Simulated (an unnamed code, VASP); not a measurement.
# Two plane-wave programs on AlN

File INCAR:

```
SYSTEM = AlN
ALGO     = Normal         ! electronic algorithm
EDIFF    = 1E-6           ! SCF threshold, eV
ENCUT    = 600            ! plane-wave cutoff, eV
GGA      = CA             ! functional
GGA_COMPAT= .FALSE.      
ISIF     = 2              ! what is computed and relaxed
ISMEAR   = 0              ! smearing method
LASPH    = .TRUE.         ! aspherical terms in the spheres
LCHARG   = .FALSE.        ! write CHGCAR
LREAL    = .FALSE.        ! projectors in reciprocal space
LWAVE    = .FALSE.        ! write WAVECAR
NBANDS   = 16             ! bands
NELM     = 120            ! most SCF steps
PREC     = Accurate       ! precision mode
SIGMA    = 0.1            ! smearing width, eV
```

KPOINTS

```
k-points
0
G
  6 6 4
  0 0 0
```

File POSCAR:

```
AlN
1.0
    3.1110021516      0.0000000000      0.0000000000
   -1.5555010758      2.6942068945      0.0000000000
    0.0000000000      0.0000000000      4.9780000000
Al N
2 2
Direct
    0.3333333333      0.6666666667      0.0000000000
    0.6666666667      0.3333333333      0.5000000000
    0.3333333333      0.6666666667      0.3850000000
    0.6666666667      0.3333333333      0.8850000000
```

Input for the unnamed code:

```yaml
crystal:
  lattice:
    - [3.1110021516, 0.0, 0.0]
    - [-1.5555010758, 2.6942068945, 0.0]
    - [0.0, 0.0, 4.978]
  atoms:
    - { symbol: Al, position: [0.3333333333, 0.6666666667, 0.0] }
    - { symbol: Al, position: [0.6666666667, 0.3333333333, 0.5] }
    - { symbol: "N", position: [0.3333333333, 0.6666666667, 0.385] }
    - { symbol: "N", position: [0.6666666667, 0.3333333333, 0.885] }
basis:
  ecutwfc: 420
kpoints:
  mp_grid: { grid: [6, 6, 4] }
hamiltonian:
  xc: lda
scf:
  occupations: { method: gaussian, width: 0.1 }
output:
  forces: true
  stress: true
  eigenvalues: true
```

Alike in both runs: task single point; functional LDA; k mesh 6 × 6 × 4; occupations gaussian, width 0.1 eV; no spin polarisation.

```csv
,VASP,unnamed code
version,VASP 6.6.1,unnamed code
potentials or method,"VASP PAW LDA potentials, release 64 (Al, N)","scalar-relativistic, plane waves, PAW"
plane-wave cutoff (eV),600,420
valence electrons in the cell,16,16
```

```csv
,VASP,unnamed code,unnamed code less VASP
gap on the k mesh at the Fermi level (eV),4.19,4.18,-0.007
least direct gap on the mesh (eV),4.19,4.18,-0.007
pressure (GPa),-3.9,-4.4,-0.46
"traceless stress, the component that is largest in VASP (GPa)",-1.06,-1.00,+0.066
rms of the force components (eV/Å),0.107,0.105,-0.0019
```

LDA's correlation is that of Perdew and Zunger in VASP and of Perdew and Wang (1992) in the unnamed code. Atom by atom the forces differ by 0.002 eV/Å (rms over components).

How long it took:

|  | unnamed code | VASP |
| --- | --- | --- |
| wall time | 0.94 s | not given |
| run on | 2 threads | 1 core |
| processor | Intel Xeon Platinum 8259CL (Skylake/Cascade Lake) | Intel Xeon 8259CL |
| launch command | `dft run input.yaml --threads 2 --pin off --max-ram 5120MiB --backend cpu --events-out ev --progress --plain --runs-dir out` | `mpirun -np 1 vasp_std > vasp.out` |

Each time is that of a single run on a shared host, so it is rough. A time includes anything else that the run computed. The unnamed code was a development build.
